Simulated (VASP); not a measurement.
# C (R-3m) in VASP: a series of runs

Runs on C. Level: LDA. Tasks: single point.

All numbers are computed with VASP 6.6.1; they aren't measurements. Logs are shortened: lines on timing, memory, paths and dates and some standing lists are left out, and cuts for length are marked.

## Step 1: The cell of the first run

Symmetry: R-3m, No. 166, trigonal system. The conventional cell has a = 2.495 Å, b = 2.495 Å, c = 6.239 Å, α = 90.00°, β = 90.00°, γ = 120.00°. C (site symmetry 3m) has 4 C at 1.53 to 1.56 Å within 2.0 Å.

## Step 2: Single point, LDA (strained cell)

The input, INCAR:

```
PREC = Accurate
ENCUT = 600
EDIFF = 1E-6
ISMEAR = 0
SIGMA = 0.02
LREAL = F
LASPH = T
NELM = 120
ALGO = Normal
ISIF = 2
LWAVE = F
LCHARG = F
NBANDS = 11
GGA_COMPAT = F
```

The input, KPOINTS:

```
Automatic mesh
0
Gamma
  9 9 9
```

The input, POSCAR:

```
C
1.0
    0.0247332548      1.7886957658      1.7886957658
    1.7886957658      0.0247332548      1.7886957658
    1.7886957658      1.7886957658      0.0247332548
C
2
Direct
    0.0001080990      0.0001080990      0.0001080990
    0.2498919010      0.2498919010      0.2498919010
```

Potentials or basis: VASP PAW LDA potentials, release 64 (C).

Launch:

```
> cat potpaw_LDA.64/C/POTCAR > POTCAR
> mpirun -np 1 vasp_std > vasp.out
```

OUTCAR:

```text
PREC = Accurate
   ENCUT = 600
   EDIFF = 1E-6
   ISMEAR = 0
   LREAL = F
   LASPH = T
   NELM = 120
   ISIF = 2

 ion  position               nearest neighbor table
   1  0.000  0.000  0.000-   2 1.53   2 1.53   2 1.53   2 1.56
   2  0.250  0.250  0.250-   1 1.53   1 1.53   1 1.53   1 1.56

  LATTYP: Found a trigonal (rhomboedric) cell.
 ALAT       =     2.5297187233
 COS(alpha) =     0.5137784184

  Lattice vectors:

 A1 = (   0.0247332548,   1.7886957658,   1.7886957658)
 A2 = (   1.7886957658,   0.0247332548,   1.7886957658)
 A3 = (   1.7886957658,   1.7886957658,   0.0247332548)

Analysis of symmetry for initial positions (statically):
=====================================================================
 Subroutine PRICEL returns:
 Original cell was already a primitive cell.

 Routine SETGRP: Setting up the symmetry group for a
 trigonal (rhombohedral) supercell.

 Subroutine GETGRP returns: Found 12 space group operations
 (whereof  6 operations were pure point group operations)
 out of a pool of 12 trial point group operations.

The static configuration has the point symmetry C_3v.
 The point group associated with its full space group is D_3d.

Analysis of symmetry for dynamics (positions and initial velocities):
=====================================================================
 Subroutine PRICEL returns:
 Original cell was already a primitive cell.

 Routine SETGRP: Setting up the symmetry group for a
 trigonal (rhombohedral) supercell.

 Subroutine GETGRP returns: Found 12 space group operations
 (whereof  6 operations were pure point group operations)
 out of a pool of 12 trial point group operations.

The dynamic configuration has the point symmetry C_3v.
 The point group associated with its full space group is D_3d.

 Subroutine INISYM returns: Found 12 space group operations
 (whereof  6 operations are pure point group operations),
 and found     1 'primitive' translations

----------------------------------------------------------------------------------------

                                     Primitive cell

  volume of cell :      11.2082

  direct lattice vectors                    reciprocal lattice vectors
     0.024733255  1.788695766  1.788695766    -0.285399006  0.281506466  0.281506466
     1.788695766  0.024733255  1.788695766     0.281506466 -0.285399006  0.281506466
     1.788695766  1.788695766  0.024733255     0.281506466  0.281506466 -0.285399006

  length of vectors
     2.529718723  2.529718723  2.529718723     0.489841171  0.489841171  0.489841171

[... 89 lines left out ...]
   TEBEG  =    0.0;   TEEND  =   0.0 temperature during run
   PSTRESS=    0.0 pullay stress
   NELECT =       8.0000    total number of electrons
   NUPDOWN=      -1.0000    fix difference up-down
   EMIN   =  10.00;   EMAX   =-10.00  energy-range for DOS
   EFERMI =   0.00;   METHOD = LEGACY
   ISMEAR =     0;   SIGMA  =   0.02  broadening in eV -4-tet -1-fermi 0-gaus
   EFERMI_NEDOS =   21; number of points for ismear=-14 and -15
   IALGO  =     38    algorithm
   IMIX   =      4    mixing-type and parameters
     AMIX     =   0.40;   BMIX     =  1.00
     AMIX_MAG =   1.60;   BMIX_MAG =  1.00
  volume/ion in A,a.u.               =       5.60        37.82
  Fermi-wavevector in a.u.,A,eV,Ry     =   1.463049  2.764763 29.123457  2.140514
  Thomas-Fermi vector in A             =   2.579190
   LORBIT       =      0    0 simple, 1 ext, 2 COOP (PROOUT), +10 PAW based schemes
   GGA     = CA    functional components
   LHFCALC =     F    Hartree Fock is set to
   AEXX    =    0.0000 exact exchange contribution
   IVDW    =     0    specifies the selected vdW correction
   LEPSILON=     F    determine dielectric tensor
   LRPA    =     F    only Hartree local field effects (RPA)
 non-spin polarized calculation
 Gauss-broadening in eV      SIGMA  =   0.02
  energy-cutoff  :      600.00
  volume of cell :       11.21
 maximum number of plane-waves:       381
   NGX = 11   NGY = 11   NGZ = 11

 number of electron       7.9999999 magnetization

 Free energy of the ion-electron system (eV)
  ---------------------------------------------------
  ext. energy  EPLUGINS =         0.00000000
  ---------------------------------------------------
  free energy    TOTEN  =       -20.23738591 eV

  energy without entropy =      -20.23738591  energy(sigma->0) =      -20.23738591

 E-fermi :  10.1699     XC(G=0): -13.5576

 val. band max:        9.9173022740   @ k =   0.0000   0.0000   0.0000
 cond. band min:      14.0391583163   @ k =   0.3333   0.3333  -0.0000
 fundamental gap:      4.1218560423
 Fermi energy:        10.1699220454

 k-point     1 :       0.0000    0.0000    0.0000
  band No.  band energies     occupation
      1     -11.5817      2.00000
      2       9.8561      2.00000
      3       9.9173      2.00000
      4       9.9173      2.00000
      5      15.0447      0.00000
      6      15.6791      0.00000
      7      15.6791      0.00000
      8      23.7659      0.00000
      9      29.0723      0.00000
     10      36.6732      0.00000
     11      36.6732      0.00000
[... 309 lines left out ...]
 k-point    24 :       0.4444    0.4444   -0.0000
  band No.  band energies     occupation
      1      -4.5319      2.00000
      2      -0.9552      2.00000
      3       3.5092      2.00000
      4       3.7924      2.00000
      5      14.1596      0.00000
      6      15.3772      0.00000
      7      26.3087      0.00000
      8      26.3181      0.00000
      9      32.6239      0.00000
     10      33.2915      0.00000
     11      42.6462      0.00000

 [... further k-points ...]

------------------------ aborting loop because EDIFF is reached ----------------------------------------

  FORCE on cell =-STRESS in cart. coord.  units (eV):
  Direction    XX          YY          ZZ          XY          YZ          ZX
  --------------------------------------------------------------------------------------
  -------------------------------------------------------------------------------------
  Total       -0.4868902     -0.4868902     -0.4868902     -0.5510728     -0.5510728     -0.5510728
  in kB      -69.5991870    -69.5991870    -69.5991870    -78.7738534    -78.7738534    -78.7738534
  external PRESSURE =     -69.5991870 kB  Pullay stress =       0.0000000 kB

 VOLUME and BASIS-vectors are now :
 -----------------------------------------------------------------------------
  energy-cutoff  :      600.00
  volume of cell :       11.21
      direct lattice vectors                 reciprocal lattice vectors
     0.024733255  1.788695766  1.788695766    -0.285399006  0.281506466  0.281506466
     1.788695766  0.024733255  1.788695766     0.281506466 -0.285399006  0.281506466
     1.788695766  1.788695766  0.024733255     0.281506466  0.281506466 -0.285399006

 POSITION                                       TOTAL-FORCE (eV/Angst)
 -----------------------------------------------------------------------------------
      0.00039      0.00039      0.00039         0.005511      0.005511      0.005511
      0.90014      0.90014      0.90014        -0.005511     -0.005511     -0.005511
 -----------------------------------------------------------------------------------
    total drift:                               -0.000000     -0.000000     -0.000000

  FREE ENERGIE OF THE ION-ELECTRON SYSTEM (eV)
  ---------------------------------------------------
  free  energy   TOTEN  =       -20.2373859074 eV

  energy  without entropy=      -20.2373859074  energy(sigma->0) =      -20.23738591
```

stdout:

```text
POSCAR found type information on POSCAR C
 POSCAR found :  1 types and       2 ions
 scaLAPACK will be used
 LDA part: xc-table for (Slater(with rela. corr.)+CA(PZ))
 , standard interpolation
 POSCAR, INCAR and KPOINTS ok, starting setup
 FFT: planning ... GRIDC
 FFT: planning ... GRID_SOFT
 FFT: planning ... GRID
 WAVECAR not read
 entering main loop
```

Run time: 10 s. Hardware: 1 thread of Intel Xeon 8481C, shared host; peak memory 0.12 GiB.

Results:

```yaml
Free_energy: -20.2374 eV
Pressure: -7.0 GPa
Largest_force: 0.010 eV/Å
Band_gap_on_the_k_mesh: 4.12 eV (least direct gap 5.13 eV)
```

Forces in eV/Å, atoms in the order of the input:
```
C    0.006  0.006  0.006
C   -0.006 -0.006 -0.006
```

Levels at points of the mesh, in eV from the valence-band top:
| k point | band 1 | band 2 | band 3 | band 4 | band 5 | band 6 | band 7 | band 8 | band 9 |
| --- | --- | --- | --- | --- | --- | --- | --- | --- | --- |
| (0.00, 0.00, 0.00) | -21.50 | -0.06 | 0.00 | 0.00 | 5.13 | 5.76 | 5.76 | 13.85 | 19.16 |

Caveat: the cell differs from its parent crystal (strained cell); the cell stands under tension.

## Step 3: Single point, LDA

The input, INCAR:

```
PREC = Accurate ; ENCUT = 600
EDIFF = 1E-6 ; ISMEAR = 0
SIGMA = 0.01 ; LREAL = F
LASPH = T ; NELM = 120
ALGO = Normal ; ISIF = 2
LWAVE = F ; LCHARG = F
GGA = CA ; NBANDS = 11
GGA_COMPAT = F
```

KPOINTS is that of step 2.

POSCAR is that of step 2.

Potentials or basis: VASP PAW LDA potentials, release 64 (C).

Launch:

```
> cat potpaw_LDA.64/C/POTCAR > POTCAR
> mpirun -np 1 vasp_std > vasp.out
```

It took 11 s on 1 thread of Intel Xeon 8481C, shared host; peak memory 0.12 GiB.

Results (log left out):

* Free energy: -20.2374 eV
* Pressure: -7.0 GPa
* Largest force: 0.010 eV/Å
* Band gap on the k mesh: 4.12 eV (least direct gap 5.13 eV)

Forces in eV/Å, atoms in the order of the input:
```
C    0.006  0.006  0.006
C   -0.006 -0.006 -0.006
```

Stress tensor (GPa, compression positive):
```
-6.96 -7.88 -7.88
-7.88 -6.96 -7.88
-7.88 -7.88 -6.96
```

Levels at points of the mesh, in eV from the valence-band top:
| k point | band 1 | band 2 | band 3 | band 4 | band 5 | band 6 | band 7 | band 8 | band 9 |
| --- | --- | --- | --- | --- | --- | --- | --- | --- | --- |
| (0.00, 0.00, 0.00) | -21.50 | -0.06 | 0.00 | 0.00 | 5.13 | 5.76 | 5.76 | 13.85 | 19.16 |

Caveat: the cell stands under tension.
